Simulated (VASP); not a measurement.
Input of a VASP 6.6.1 run:

Contents of INCAR:

```
PREC = Accurate ; ENCUT = 600
EDIFF = 1E-6 ; ISMEAR = 0
SIGMA = 0.05 ; LREAL = F
LASPH = T ; NELM = 200
ALGO = Normal ; ISIF = 2
LWAVE = F ; LCHARG = F
ISPIN = 2 ; MAGMOM = 5 -5 5 -5 0 0 0 0 0 0
LORBIT = 11 ; LMAXMIX = 4
LDAU = T ; LDAUTYPE = 2
LDAUL = 2 -1 ; LDAUU = 4 0
LDAUJ = 0 0 ; LDAUPRINT = 1
GGA = PE ; NBANDS = 49
GGA_COMPAT = F
```

Contents of KPOINTS:

```
regular mesh
0
Gamma
  4 4 4
```

POSCAR

```
Fe2O3
1.0
    2.5847951742      1.4923321896      4.6467741412
   -2.5847951742      1.4923321896      4.6467741412
    0.0000000000     -2.9846643792      4.6467741412
Fe O
4 6
Direct
    0.3549336524      0.3549336524      0.3549336524
    0.1450663476      0.1450663476      0.1450663476
    0.6450663476      0.6450663476      0.6450663476
    0.8549336524      0.8549336524      0.8549336524
    0.5536335344      0.9463664656      0.2500000000
    0.2500000000      0.5536335344      0.9463664656
    0.9463664656      0.2500000000      0.5536335344
    0.4463664656      0.0536335344      0.7500000000
    0.7500000000      0.4463664656      0.0536335344
    0.0536335344      0.7500000000      0.4463664656
```

Potentials or basis: VASP PAW PBE potentials, release 64 (Fe, O).

Command:

```bash
$ cat potpaw_PBE.64/Fe/POTCAR potpaw_PBE.64/O/POTCAR > POTCAR
$ mpirun -np 1 vasp_std > vasp.out
```

**Question.** What does it give for the band gap on the k mesh?

**Answer.** 2.16 eV (least direct gap 2.21 eV).

**Question.** Predict the pressure.

**Answer.** -8.1 GPa.

**Question.** What does it give for the site moments?

**Answer.** Fe +4.17, -4.17 (each value once); O +0.00 μB.

Eigenvalues of the final occupation matrices:
| site | spin | trace | eigenvalues |
| --- | --- | --- | --- |
| site 1 d | 1 | 4.98 | 0.97 0.97 0.98 1.03 1.03 |
| site 1 d | 2 | 0.83 | 0.08 0.08 0.09 0.29 0.29 |
| site 2 d | 1 | 0.83 | 0.08 0.08 0.09 0.29 0.29 |
| site 2 d | 2 | 4.98 | 0.97 0.97 0.98 1.03 1.03 |
| site 3 d | 1 | 4.98 | 0.97 0.97 0.98 1.03 1.03 |
| site 3 d | 2 | 0.83 | 0.08 0.08 0.09 0.29 0.29 |
| site 4 d | 1 | 0.83 | 0.08 0.08 0.09 0.29 0.29 |
| site 4 d | 2 | 4.98 | 0.97 0.97 0.98 1.03 1.03 |

Caveat: the cell stands under tension. The state reached can hang on the start; a lower one may exist.

Run time: the PBE+U single point behind this (10 atoms in its input) took 5.8 min on one MPI rank of virtual AMD Turin. The host was shared, so the time is rough.
